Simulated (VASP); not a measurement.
Set up this calculation in VASP 6.6.1, as the native input.

- Task: single point
- Functional: r2SCAN
- Potentials or basis: VASP PAW PBE potentials, release 64 (K_sv)
- Cutoff: 520 eV
- k mesh: 3 × 3 × 5
- Occupations: fermi-dirac, width 0.08 eV
- Spin: no spin polarisation
- Dipole correction: no
- Further INCAR settings: ALGO = Normal; EDIFF = 1e-06; NBANDS = 26

Crystal: K.

```xyz
4
Lattice="-5.3951 5.3951 5.3951 5.3951 -5.3951 5.3951 2.6976 2.6976 -2.6976" Properties=species:S:1:pos:R:3 pbc="T T T"
K    -0.3272    0.1118    0.0473
K     3.1188   -2.0310    2.5034
K    -2.8564    2.7121    2.7228
K     0.0648   -0.7929    5.5167
```

These files were run (other wordings do the same):

POSCAR

```
K
1.0
   -5.3951170334      5.3951170334      5.3951170334
    5.3951170334     -5.3951170334      5.3951170334
    2.6975585167      2.6975585167     -2.6975585167
K
4
Direct
    0.0147505605     -0.0259377135     -0.0399198013
    0.0437743053      0.5210472697      0.2016265807
    0.5036867566     -0.0123836053     -0.0267501148
    0.4377883715      0.5172741356     -0.1349568500
```

INCAR.step1

```
SYSTEM = K
PREC = Accurate
ENCUT = 520
ISMEAR = -1
SIGMA = 0.08
LREAL = .False.
LASPH = .True.
NELM = 100
NBANDS = 26
GGA = PE
ALGO = Normal
EDIFF = 1E-4
LWAVE = .True.
LCHARG = .False.
```

INCAR.step2

```
SYSTEM = K
PREC = Accurate
ENCUT = 520
EDIFF = 1E-6
ISMEAR = -1
SIGMA = 0.08
LREAL = .False.
LASPH = .True.
NELM = 100
ALGO = Normal
ISIF = 2
LWAVE = .False.
LCHARG = .True.
METAGGA = R2SCAN
LMIXTAU = .True.
LELF = .True.
LVHAR = .True.
NBANDS = 26
ISTART = 1
```

KPOINTS

```
regular mesh
0
Gamma
  3 3 5
  0 0 0
```

Potentials or basis: VASP PAW PBE potentials, release 64 (K_sv).

Launch:

```bash
$ cat potpaw_PBE.64/K_sv/POTCAR > POTCAR
$ cp INCAR.step1 INCAR
$ mpirun -np 1 vasp_std > vasp.out
$ cp INCAR.step2 INCAR
$ mpirun -np 1 vasp_std > vasp.out
```

It gave:

The pressure is 0.1 GPa, the largest force is 0.411 eV/Å and the band gap on the k mesh is zero (band 18 reaches 0.65 eV, above the bottom of band 19 at -1.22 eV).

Caveat: the PAW data sets were made with another functional, which shifts forces and pressure a little.

It took 7.7 min on 1 thread of AMD EPYC 9R45 (Zen 5) (shared host), peak memory 0.46 GiB.
